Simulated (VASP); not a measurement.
# MgO (Fm-3m) in VASP: single point with PBE

Aim: the single point of MgO with PBE.

All numbers are computed with VASP 6.6.1; they aren't measurements. Logs are shortened: lines on timing, memory, paths and dates and some standing lists are left out, and cuts for length are marked.

### Step 1. The cell of the first run

Symmetry: Fm-3m, No. 225, cubic system. The conventional cell has a = 4.254 Å, b = 4.254 Å, c = 4.254 Å, α = 90.00°, β = 90.00°, γ = 90.00°. Within 2.8 Å of Mg (site symmetry m-3m) lie 6 O at 2.13 Å. Within 2.8 Å of O (site symmetry m-3m) lie 6 Mg at 2.13 Å.

### Step 2. Single point, PBE

INCAR reads:

```
SYSTEM = MgO
PREC     = Accurate       ! precision mode
ENCUT    = 600            ! plane-wave cutoff, eV
EDIFF    = 1E-6           ! SCF threshold, eV
ISMEAR   = 0              ! smearing method
SIGMA    = 0.02           ! smearing width, eV
LREAL    = .False.        ! projectors in reciprocal space
LASPH    = .True.         ! aspherical terms in the spheres
NELM     = 120            ! most SCF steps
ALGO     = Normal         ! electronic algorithm
ISIF     = 2              ! what is computed and relaxed
LWAVE    = .False.        ! write WAVECAR
LCHARG   = .False.        ! write CHGCAR
GGA      = PE             ! functional
NBANDS   = 11             ! bands
GGA_COMPAT= .False.
```

KPOINTS reads:

```
regular mesh
0
Gamma
  14 14 14
  0 0 0
```

POSCAR reads:

```
MgO
1.0
    0.0000000000      2.1268299470      2.1268299470
    2.1268299470      0.0000000000      2.1268299470
    2.1268299470      2.1268299470      0.0000000000
Mg O
1 1
Direct
    0.0000000000      0.0000000000      0.0000000000
    0.5000000000      0.5000000000      0.5000000000
```

Potentials or basis: VASP PAW PBE potentials, release 64 (Mg, O).

Run with:

```bash
$ cat potpaw_PBE.64/Mg/POTCAR potpaw_PBE.64/O/POTCAR > POTCAR
$ mpirun -np 1 vasp_std > vasp.out
```

OUTCAR:

```text
SYSTEM = MgO
   PREC = Accurate
   ENCUT = 600
   EDIFF = 1E-6
   ISMEAR = 0
   LREAL = .False.
   LASPH = .True.
   NELM = 120
   ISIF = 2
   GGA = PE

 ion  position               nearest neighbor table
   1  0.000  0.000  0.000-   2 2.13   2 2.13   2 2.13   2 2.13   2 2.13   2 2.13
   2  0.500  0.500  0.500-   1 2.13   1 2.13   1 2.13   1 2.13   1 2.13   1 2.13

  LATTYP: Found a face centered cubic cell.
 ALAT       =     4.2536598940

  Lattice vectors:

 A1 = (   0.0000000000,   2.1268299470,   2.1268299470)
 A2 = (   2.1268299470,   0.0000000000,   2.1268299470)
 A3 = (   2.1268299470,   2.1268299470,   0.0000000000)

Analysis of symmetry for initial positions (statically):
=====================================================================
 Subroutine PRICEL returns:
 Original cell was already a primitive cell.

 Routine SETGRP: Setting up the symmetry group for a
 face centered cubic supercell.

 Subroutine GETGRP returns: Found 48 space group operations
 (whereof 48 operations were pure point group operations)
 out of a pool of 48 trial point group operations.

The static configuration has the point symmetry O_h .

Analysis of symmetry for dynamics (positions and initial velocities):
=====================================================================
 Subroutine PRICEL returns:
 Original cell was already a primitive cell.

 Routine SETGRP: Setting up the symmetry group for a
 face centered cubic supercell.

 Subroutine GETGRP returns: Found 48 space group operations
 (whereof 48 operations were pure point group operations)
 out of a pool of 48 trial point group operations.

The dynamic configuration has the point symmetry O_h .

 Subroutine INISYM returns: Found 48 space group operations
 (whereof 48 operations are pure point group operations),
 and found     1 'primitive' translations

----------------------------------------------------------------------------------------

                                     Primitive cell

  volume of cell :      19.2410

  direct lattice vectors                    reciprocal lattice vectors
     0.000000000  2.126829947  2.126829947    -0.235091668  0.235091668  0.235091668
     2.126829947  0.000000000  2.126829947     0.235091668 -0.235091668  0.235091668
     2.126829947  2.126829947  0.000000000     0.235091668  0.235091668 -0.235091668

  length of vectors
     3.007791756  3.007791756  3.007791756     0.407190714  0.407190714  0.407190714

  position of ions in fractional coordinates (direct lattice)
     0.000000000  0.000000000  0.000000000
     0.500000000  0.500000000  0.500000000

  ion indices of the primitive-cell ions
   primitive index   ion index
                 1           1
                 2           2

----------------------------------------------------------------------------------------

 KPOINTS: regular mesh

Automatic generation of k-mesh.
 Grid dimensions read from file:
 generate k-points for:   14   14   14

 Generating k-lattice:

  Cartesian coordinates                     Fractional coordinates (reciprocal lattice)
    -0.016792262  0.016792262  0.016792262     0.071428571  0.000000000  0.000000000
     0.016792262 -0.016792262  0.016792262     0.000000000  0.071428571  0.000000000
     0.016792262  0.016792262 -0.016792262     0.000000000  0.000000000  0.071428571

  Length of vectors
     0.029085051  0.029085051  0.029085051

  Shift w.r.t. Gamma in fractional coordinates (k-lattice)
     0.000000000  0.000000000  0.000000000

 Subroutine IBZKPT returns following result:
 ===========================================

 Found    104 irreducible k-points:

 Following reciprocal coordinates:
            Coordinates               Weight
  0.000000  0.000000  0.000000      1.000000
  0.071429  0.000000  0.000000      8.000000
  0.142857  0.000000  0.000000      8.000000
  0.214286  0.000000  0.000000      8.000000
  0.285714  0.000000  0.000000      8.000000
  0.357143  0.000000  0.000000      8.000000
[... 16 lines left out ...]
  0.214286  0.142857  0.000000     24.000000
  0.285714  0.142857  0.000000     24.000000
 [... further k-points ...]
   k-points           NKPTS =    104   k-points in BZ     NKDIM =    104   number of bands    NBANDS=     11
   number of dos      NEDOS =    301   number of ions     NIONS =      2
   total plane-waves  NPLWV =  13824
   dimension x,y,z NGX =    24 NGY =   24 NGZ =   24
   dimension x,y,z NGXF=    48 NGYF=   48 NGZF=   48
   ions per type =               1   1
   NGX,Y,Z   is equivalent  to a cutoff of  13.27, 13.27, 13.27 a.u.
   NGXF,Y,Z  is equivalent  to a cutoff of  26.53, 26.53, 26.53 a.u.
 SYSTEM =  MgO
   PREC   = accura    normal or accurate (medium, high low for compatibility)
   ISTART =      0    job   : 0-new  1-cont  2-samecut
   ICHARG =      2    charge: 1-file 2-atom 10-const
   ISPIN  =      1    spin polarized calculation?
   LNONCOLLINEAR =      F non collinear calculations
   LSORBIT =      F    spin-orbit coupling
   LASPH  =      T    aspherical Exc in radial PAW
   ENCUT  =  600.0 eV  44.10 Ry    6.64 a.u.   6.01  6.01  6.01*2*pi/ulx,y,z
   NELM   =    120;   NELMIN=  2; NELMDL= -5     # of ELM steps
   EDIFF  = 0.1E-05   stopping-criterion for ELM
   LREAL  =      F    real-space projection
   EDIFFG = 0.1E-04   stopping-criterion for IOM
   NSW    =      0    number of steps for IOM
   IBRION =     -1    ionic relax: 0-MD 1-quasi-New 2-CG
   NFREE  =      0    steps in history (QN), initial steepest desc. (CG)
   ISIF   =      2    stress and relaxation
   ISYM   =      2    0-nonsym 1-usesym 2-fastsym
   POTIM  = 0.5000    time-step for ionic-motion
   TEBEG  =    0.0;   TEEND  =   0.0 temperature during run
   PSTRESS=    0.0 pullay stress
   NELECT =       8.0000    total number of electrons
   NUPDOWN=      -1.0000    fix difference up-down
   EMIN   =  10.00;   EMAX   =-10.00  energy-range for DOS
   EFERMI =   0.00;   METHOD = LEGACY
   ISMEAR =     0;   SIGMA  =   0.02  broadening in eV -4-tet -1-fermi 0-gaus
   EFERMI_NEDOS =   21; number of points for ismear=-14 and -15
   IALGO  =     38    algorithm
   IMIX   =      4    mixing-type and parameters
     AMIX     =   0.40;   BMIX     =  1.00
     AMIX_MAG =   1.60;   BMIX_MAG =  1.00
  volume/ion in A,a.u.               =       9.62        64.92
  Fermi-wavevector in a.u.,A,eV,Ry     =   1.221880  2.309019 20.313388  1.492992
  Thomas-Fermi vector in A             =   2.357047
   LORBIT       =      0    0 simple, 1 ext, 2 COOP (PROOUT), +10 PAW based schemes
   GGA     = PE    functional components
   LHFCALC =     F    Hartree Fock is set to
   AEXX    =    0.0000 exact exchange contribution
   IVDW    =     0    specifies the selected vdW correction
   LEPSILON=     F    determine dielectric tensor
   LRPA    =     F    only Hartree local field effects (RPA)
 non-spin polarized calculation
 Gauss-broadening in eV      SIGMA  =   0.02
  energy-cutoff  :      600.00
  volume of cell :       19.24
 maximum number of plane-waves:       654
   NGX = 13   NGY = 13   NGZ = 13

 number of electron       8.0000004 magnetization

 Free energy of the ion-electron system (eV)
  ---------------------------------------------------
  ext. energy  EPLUGINS =         0.00000000
  ---------------------------------------------------
  free energy    TOTEN  =       -11.91486751 eV

  energy without entropy =      -11.91486751  energy(sigma->0) =      -11.91486751

 E-fermi :   3.1573     XC(G=0): -10.9398

 val. band max:        2.9673505433   @ k =   0.0000   0.0000   0.0000
 cond. band min:       7.4129913594   @ k =   0.0000   0.0000   0.0000
 fundamental gap:      4.4456408161
 Fermi energy:         3.1573196818

 k-point     1 :       0.0000    0.0000    0.0000
  band No.  band energies     occupation
      1     -14.1469      2.00000
      2       2.9673      2.00000
      3       2.9674      2.00000
      4       2.9674      2.00000
      5       7.4130      0.00000
      6      18.6016      0.00000
      7      18.6016      0.00000
      8      18.6016      0.00000
      9      22.4394      0.00000
     10      24.1819      0.00000
     11      24.1819      0.00000

 k-point     2 :       0.0714    0.0000    0.0000
  band No.  band energies     occupation
      1     -14.0952      2.00000
      2       2.6143      2.00000
      3       2.9341      2.00000
      4       2.9341      2.00000
      5       7.7599      0.00000
      6      17.8514      0.00000
      7      18.7228      0.00000
      8      18.7228      0.00000
      9      23.4118      0.00000
     10      23.7082      0.00000
     11      23.7082      0.00000

 k-point     3 :       0.1429    0.0000    0.0000
  band No.  band energies     occupation
      1     -13.9468      2.00000
      2       1.7959      2.00000
      3       2.8421      2.00000
      4       2.8421      2.00000
      5       8.5466      0.00000
      6      16.6389      0.00000
      7      19.0279      0.00000
      8      19.0279      0.00000
      9      23.0106      0.00000
     10      23.0106      0.00000
     11      24.7065      0.00000

 k-point     4 :       0.2143    0.0000    0.0000
  band No.  band energies     occupation
      1     -13.7217      2.00000
      2       0.8364      2.00000
      3       2.7134      2.00000
      4       2.7134      2.00000
      5       9.4095      0.00000
      6      15.6778      0.00000
      7      19.3197      0.00000
      8      19.3197      0.00000
      9      22.6963      0.00000
     10      22.6963      0.00000
     11      24.6931      0.00000

 k-point     5 :       0.2857    0.0000    0.0000
  band No.  band energies     occupation
      1     -13.4552      2.00000
      2      -0.0820      2.00000
      3       2.5758      2.00000
      4       2.5758      2.00000
      5      10.1035      0.00000
      6      15.1470      0.00000
      7      19.3608      0.00000
      8      19.3608      0.00000
      9      23.0268      0.00000
     10      23.0268      0.00000
     11      24.2356      0.00000
[... 211 lines left out ...]
 k-point    21 :      -0.0714    0.0714    0.0000
  band No.  band energies     occupation
      1     -14.0115      2.00000
      2       2.1668      2.00000
      3       2.8058      2.00000
      4       2.9109      2.00000
      5       8.2437      0.00000
      6      17.0613      0.00000
      7      18.8563      0.00000
      8      18.9369      0.00000
      9      22.7461      0.00000
     10      23.7035      0.00000
     11      24.5069      0.00000

 k-point    22 :       0.1429    0.1429    0.0000
  band No.  band energies     occupation
      1     -13.8838      2.00000
      2       1.7147      2.00000
      3       2.6822      2.00000
      4       2.6822      2.00000
      5       8.9145      0.00000
      6      16.0722      0.00000
      7      19.2036      0.00000
      8      19.2036      0.00000
      9      20.9517      0.00000
     10      24.7953      0.00000
     11      26.3191      0.00000

 k-point    23 :       0.2143    0.1429    0.0000
  band No.  band energies     occupation
      1     -13.7207      2.00000
      2       1.1102      2.00000
      3       2.5439      2.00000
      4       2.5453      2.00000
      5       9.6135      0.00000
      6      15.3080      0.00000
      7      19.2741      0.00000
      8      19.4891      0.00000
      9      20.3218      0.00000
     10      24.8278      0.00000
     11      27.0635      0.00000

 k-point    24 :       0.2857    0.1429    0.0000
  band No.  band energies     occupation
      1     -13.4975      2.00000
      2       0.3806      2.00000
      3       2.3578      2.00000
      4       2.4047      2.00000
      5      10.3896      0.00000
      6      14.7400      0.00000
      7      18.6340      0.00000
      8      19.6848      0.00000
      9      20.7600      0.00000
     10      24.8639      0.00000
     11      26.8465      0.00000

 [... further k-points ...]

------------------------ aborting loop because EDIFF is reached ----------------------------------------

  FORCE on cell =-STRESS in cart. coord.  units (eV):
  Direction    XX          YY          ZZ          XY          YZ          ZX
  --------------------------------------------------------------------------------------
  -------------------------------------------------------------------------------------
  Total       -0.1219900     -0.1219900     -0.1219900      0.0000000      0.0000000      0.0000000
  in kB      -10.1579602    -10.1579602    -10.1579602      0.0000000      0.0000000      0.0000000
  external PRESSURE =     -10.1579602 kB  Pullay stress =       0.0000000 kB

 VOLUME and BASIS-vectors are now :
 -----------------------------------------------------------------------------
  energy-cutoff  :      600.00
  volume of cell :       19.24
      direct lattice vectors                 reciprocal lattice vectors
     0.000000000  2.126829947  2.126829947    -0.235091668  0.235091668  0.235091668
     2.126829947  0.000000000  2.126829947     0.235091668 -0.235091668  0.235091668
     2.126829947  2.126829947  0.000000000     0.235091668  0.235091668 -0.235091668

 POSITION                                       TOTAL-FORCE (eV/Angst)
 -----------------------------------------------------------------------------------
      0.00000      0.00000      0.00000        -0.000000     -0.000000      0.000000
      2.12683      2.12683      2.12683         0.000000      0.000000      0.000000
 -----------------------------------------------------------------------------------
    total drift:                               -0.000000     -0.000000      0.000000

  FREE ENERGIE OF THE ION-ELECTRON SYSTEM (eV)
  ---------------------------------------------------
  free  energy   TOTEN  =       -11.9148675116 eV

  energy  without entropy=      -11.9148675116  energy(sigma->0) =      -11.91486751
```

It took 14 s on 1 thread of Intel Xeon (Emerald Rapids), shared host; peak memory 0.16 GiB.

Results:

- Free energy: -11.9149 eV
- Pressure: -1.0 GPa
- Band gap on the k mesh: 4.45 eV

A k mesh can miss the band edges. PBE gaps usually lie below the measured ones, often by a third to a half.
